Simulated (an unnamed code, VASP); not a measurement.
**Sr3Ta in VASP and in the unnamed code**

```
CELL_PARAMETERS angstrom
5.28127 0.00000 0.00000
0.00000 5.28127 0.00000
0.00000 0.00000 5.28127
ATOMIC_POSITIONS crystal
Sr 0.00000 0.50000 0.50000
Sr 0.50000 0.00000 0.50000
Sr 0.50000 0.50000 0.00000
Ta 0.00000 0.00000 0.00000
```

Alike in both runs: task relaxation of cell and atoms; functional PBE; k mesh 10 × 10 × 10; occupations gaussian, width 0.1 eV; no spin polarisation.

|  | VASP | unnamed code |
| --- | --- | --- |
| version | VASP 6.6.1 | unnamed code |
| potentials or method | VASP PAW PBE potentials, release 64 (Sr_sv, Ta_pv) | scalar-relativistic, plane waves, PAW |
| plane-wave cutoff (eV) | 600 | 420 |
| valence electrons in the cell | 41 | 43 |

```tsv
	VASP	unnamed code	unnamed code less VASP
gap on the k mesh at the Fermi level, each at its own relaxed structure (eV)	none	none	-
relaxed volume (Å³/atom)	36.91	36.83	-0.087
relaxed length of the cell vector where the two differ most in proportion (Å)	5.285	5.281	-0.0042
```

A gap of «none» marks a metal or a gap that the smearing closes. VASP's potentials hold 41 valence electrons a cell and the unnamed code's 43, so a difference there can come from the potentials and not from the codes.

Neither program's run includes spin-orbit coupling.

Run times:

- unnamed code: 18 s of wall time on 1 thread of an AMD EPYC 7B13 (Zen 3), started by `dft run input.yaml --threads 1 --pin off --max-ram 2560MiB --backend cpu --events-out ev --progress --plain --runs-dir out`.

Each time is that of a single run on a shared host, so it is rough. The unnamed code's time covers its whole relaxation, of 2 steps. The unnamed code was a development build. These times show the scale of the cost.
